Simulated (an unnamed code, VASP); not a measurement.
## InSe: VASP beside the unnamed code

```
In Se
1.0
     2.00000    1.15470    8.31667
    -2.00000    1.15470    8.31667
     0.00000   -2.30940    8.31667
In Se
2 2
Cartesian
  0.0000 0.0000 0.0000
  0.0000 0.0000 2.7994
  0.0000 0.0000 15.3567
  0.0190 0.0109 20.7206
```

Alike in both runs: task single point; functional PBEsol; k mesh 12 × 12 × 12; occupations gaussian, width 0.03 eV; no spin polarisation.

|  | VASP | unnamed code |
| --- | --- | --- |
| version | VASP 6.6.1 | unnamed code |
| potentials or method | VASP PAW PBE potentials, release 64 (In_d, Se) | scalar-relativistic, plane waves, PAW |
| plane-wave cutoff (eV) | 520 | 420 |
| valence electrons in the cell | 38 | 58 |

|  | VASP | unnamed code | unnamed code less VASP |
| --- | --- | --- | --- |
| gap on the k mesh at the Fermi level (eV) | 0.29 | 0.30 | +0.012 |
| least direct gap on the mesh (eV) | 0.29 | 0.30 | +0.012 |
| pressure (GPa) | 0.2 | 0.1 | -0.06 |
| traceless stress, the component that is largest in VASP (GPa) | -0.38 | -0.37 | +0.011 |
| rms of the force components (eV/Å) | 0.075 | 0.070 | -0.0049 |

VASP's potentials were made for PBE, not for PBEsol. Atom by atom the forces differ by 0.011 eV/Å (rms over components). VASP's potentials hold 38 valence electrons a cell and the unnamed code's 58, so a difference there can come from the potentials and not from the codes.

Cost of the runs:

|  | VASP | unnamed code |
| --- | --- | --- |
| wall time | not given | 21 s |
| run on | 4 cores (one MPI rank each) | 2 threads |
| processor | virtual AMD Turin | AMD EPYC 9R45 (Zen 5) |
| launch command | `mpirun -np 4 vasp_std > vasp.out` | `dft run input.yaml --threads 2 --pin off --max-ram 5120MiB --backend cpu --events-out ev --progress --plain --runs-dir out` |

Each run was timed once on a host shared with other jobs, which can slow it. A run may also have computed things that aren't shown. The unnamed code was a development build.
